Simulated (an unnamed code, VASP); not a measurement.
**Two plane-wave programs on LiSi16**

```
Si Li
1.0
     0.00000    5.43000    5.43000
     5.43000    0.00000    5.43000
     5.43000    5.43000    0.00000
Si Li
16 1
Cartesian
  0.0000 0.0000 0.0000
  1.3575 1.3575 1.3575
  2.7150 2.7150 0.0000
  4.0725 4.0725 1.3575
  2.7150 0.0000 2.7150
  4.0725 1.3575 4.0725
  5.4300 2.7150 2.7150
  6.7875 4.0725 4.0725
  0.0000 2.7150 2.7150
  1.3575 4.0725 4.0725
  2.7150 5.4300 2.7150
  4.0725 6.7875 4.0725
  2.7150 2.7150 5.4300
  4.0725 4.0725 6.7875
  5.4300 5.4300 5.4300
  6.7875 6.7875 6.7875
  2.8271 2.6927 2.6900
```

Alike in both runs: task relaxation of the atoms; functional PBE; k mesh 2 × 2 × 2; occupations gaussian, width 0.05 eV; collinear spin.

```csv
,VASP,unnamed code
version,VASP 6.6.1,unnamed code
potentials or method,"VASP PAW PBE potentials, release 64 (Si, Li_sv)","scalar-relativistic, plane waves, PAW"
plane-wave cutoff (eV),520,420
valence electrons in the cell,67,67
```

```tsv
	VASP	unnamed code	unnamed code less VASP
net moment per atom (μB)	0.00	0.00	0.000
```

The unnamed code's warnings: seeded moment not kept.

The k mesh is coarse, so the values compare programs but aren't converged. Noted on VASP's run: the cutoff is under 1.25 times that of the potentials, so the pressure is a little rough.

Run times:

|  | VASP | unnamed code |
| --- | --- | --- |
| wall time | not given | 72 s |
| run on | 4 cores (one MPI rank each) | 2 threads |
| processor | Intel Xeon 6975P-C (Granite Rapids) | Arm Neoverse N1 |
| launch command | `mpirun -np 4 vasp_std > vasp.out` | `dft run input.yaml --threads 2 --pin off --max-ram 5120MiB --backend cpu --events-out ev --progress --plain --runs-dir out` |

Each time is that of a single run on a shared host, so it is rough. The unnamed code's time covers its whole relaxation, of 4 steps. The unnamed code was a development build. These times show the scale of the cost.
